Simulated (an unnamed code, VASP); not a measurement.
# Two plane-wave programs on Ag

Contents of POSCAR:

```
Ag
1.0
    0.0000000000      1.8796520000      2.0431000000
    1.8796520000      0.0000000000      2.0431000000
    1.8796520000      1.8796520000      0.0000000000
Ag
1
Direct
    0.0000000000      0.0000000000      0.0000000000
```

File INCAR.step1:

```
SYSTEM = Ag
ALGO = Normal ; EDIFF = 1E-4
ENCUT = 520 ; GGA = PE
ISMEAR = 0 ; LASPH = .TRUE.
LCHARG = .FALSE. ; LREAL = .FALSE.
LWAVE = .TRUE. ; NBANDS = 12
NELM = 80 ; PREC = Accurate
SIGMA = 0.15
```

Contents of INCAR.step2:

```
SYSTEM = Ag
ALGO = Normal ; EDIFF = 1E-6
ENCUT = 520 ; ISIF = 2
ISMEAR = 0 ; ISTART = 1
LASPH = .TRUE. ; LCHARG = .TRUE.
LELF = .TRUE. ; LMIXTAU = .TRUE.
LREAL = .FALSE. ; LVHAR = .TRUE.
LWAVE = .FALSE. ; METAGGA = R2SCAN
NBANDS = 12 ; NELM = 80
PREC = Accurate ; SIGMA = 0.15
```

KPOINTS

```
k-points
0
G
  20 20 20
  0 0 0
```

Input for the unnamed code:

```yaml
crystal:
  lattice:
    - [0.0, 1.879652, 2.0431]
    - [1.879652, 0.0, 2.0431]
    - [1.879652, 1.879652, 0.0]
  atoms:
    - { symbol: Ag, position: [0.0, 0.0, 0.0] }
basis:
  ecutwfc: 500
kpoints:
  mp_grid: { grid: [20, 20, 20] }
hamiltonian:
  xc: r2scan
scf:
  occupations: { method: gaussian, width: 0.15 }
output:
  forces: true
  stress: true
  eigenvalues: true
```

Change from the starting cell: strain -0.080 along x and y, +0.000 along z, atoms carried along.

Alike in both runs: task single point; functional r2SCAN; k mesh 20 × 20 × 20; occupations gaussian, width 0.15 eV; no spin polarisation.

|  | VASP | unnamed code |
| --- | --- | --- |
| version | VASP 6.6.1 | unnamed code |
| potentials or method | VASP PAW PBE potentials, release 64 (Ag) | scalar-relativistic, plane waves, PAW |
| plane-wave cutoff (eV) | 520 | 500 |
| valence electrons in the cell | 11 | 19 |

|  | VASP | unnamed code | unnamed code less VASP |
| --- | --- | --- | --- |
| gap on the k mesh at the Fermi level (eV) | none | none | - |
| pressure (GPa) | 32.2 | 31.6 | -0.65 |
| traceless stress, the component that is largest in VASP (GPa) | -5.20 | -5.13 | +0.067 |

VASP's potentials were made for PBE, not for r2SCAN. A gap of «none» marks a metal or a gap that the smearing closes. Both programs put the cell under a high pressure, so it lies far from rest at this level. VASP's potentials hold 11 valence electrons a cell and the unnamed code's 19, so a difference there can come from the potentials and not from the codes.

Cost of the runs:

- unnamed code: 10 s of wall time on 1 thread of an Intel Xeon Platinum 8488C (Sapphire Rapids), started by `dft run input.yaml --threads 1 --pin off --max-ram 2560MiB --backend cpu --events-out ev --progress --plain --runs-dir out`.

Each time is that of a single run on a shared host, so it is rough. A time includes anything else that the run computed. The unnamed code was a development build. These times show the scale of the cost.
